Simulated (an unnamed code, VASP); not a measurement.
# TaAl4 in VASP and in the unnamed code

File INCAR:

```
  ALGO = Normal
  EDIFF = 1E-7
  EDIFFG = -0.04
  ENCUT = 500
  GGA = PE
  GGA_COMPAT = False
  IBRION = 2
  ISIF = 3
  ISMEAR = 0
  LASPH = True
  LCHARG = False
  LREAL = False
  LWAVE = False
  NELM = 120
  NELMIN = 4
  NSW = 90
  PREC = Accurate
  SIGMA = 0.1
```

The input KPOINTS:

```
k-points
0
Gamma
  4 4 4
```

Contents of POSCAR:

```
TaAl4
1.0
    4.4937391300      0.0000000000      0.0000000000
    0.0000000000      4.4937391300      0.0000000000
    0.0000000000      0.0000000000      4.4937391300
Ta Al
1 4
Direct
    0.5000000000      0.5000000000      0.5000000000
    0.0000000000      0.5000000000      0.5000000000
    0.5000000000      0.0000000000      0.5000000000
    0.5000000000      0.5000000000      0.0000000000
    0.0000000000      0.0000000000      0.0000000000
```

Input for the unnamed code:

```yaml
crystal:
  lattice:
    - [4.49373913, 0.0, 0.0]
    - [0.0, 4.49373913, 0.0]
    - [0.0, 0.0, 4.49373913]
  atoms:
    - { symbol: Ta, position: [0.5, 0.5, 0.5] }
    - { symbol: Al, position: [0.0, 0.5, 0.5] }
    - { symbol: Al, position: [0.5, 0.0, 0.5] }
    - { symbol: Al, position: [0.5, 0.5, 0.0] }
    - { symbol: Al, position: [0.0, 0.0, 0.0] }
basis:
  ecutwfc: 420
kpoints:
  mp_grid: { grid: [4, 4, 4] }
hamiltonian:
  xc: pbe
scf:
  occupations: { method: gaussian, width: 0.1 }
  lower_state_search: "off"
output:
  forces: true
  stress: true
  eigenvalues: true
relax:
  adjacent_minimum: "off"
  f_tol: 0.04
  max_steps: 70
  cell: { stress_tol: 0.4 }
```

Alike in both runs: task relaxation of cell and atoms; functional PBE; k mesh 4 × 4 × 4; occupations gaussian, width 0.1 eV; no spin polarisation.

|  | VASP | unnamed code |
| --- | --- | --- |
| version | VASP 6.6.1 | unnamed code |
| potentials or method | VASP PAW PBE potentials, release 64 (Ta_sv_GW, Al), cutoff 500 eV | scalar-relativistic, plane waves, PAW |
| valence electrons in the cell | 25 | 25 |

```tsv
	VASP	unnamed code	unnamed code less VASP
gap on the k mesh at the Fermi level, each at its own relaxed structure (eV)	none	none	-
relaxed volume (Å³/atom)	26.10	25.83	-0.271
relaxed cell length with the largest relative difference (Å)	5.072	5.055	-0.0176
```

A gap of «none» marks a metal or a gap that the smearing closes.

Neither program's run includes spin-orbit coupling. Noted on VASP's run: the volume moved by over 15 %.

Run times:

|  | VASP | unnamed code |
| --- | --- | --- |
| wall time | not given | 8.5 s |
| run on | 1 core | 1 thread |
| processor | Intel Xeon Platinum 8259CL (Skylake/Cascade Lake) | Intel Xeon at 2.7 GHz |
| launch command | `mpirun -np 1 vasp_std > vasp.out` | `dft run input.yaml --threads 1 --pin off --max-ram 2560MiB --backend cpu --events-out ev --progress --plain --runs-dir out` |

Each time is that of a single run on a host shared with other jobs, which can slow it. The unnamed code's time covers its whole relaxation, of 6 steps. The unnamed code was a development build.
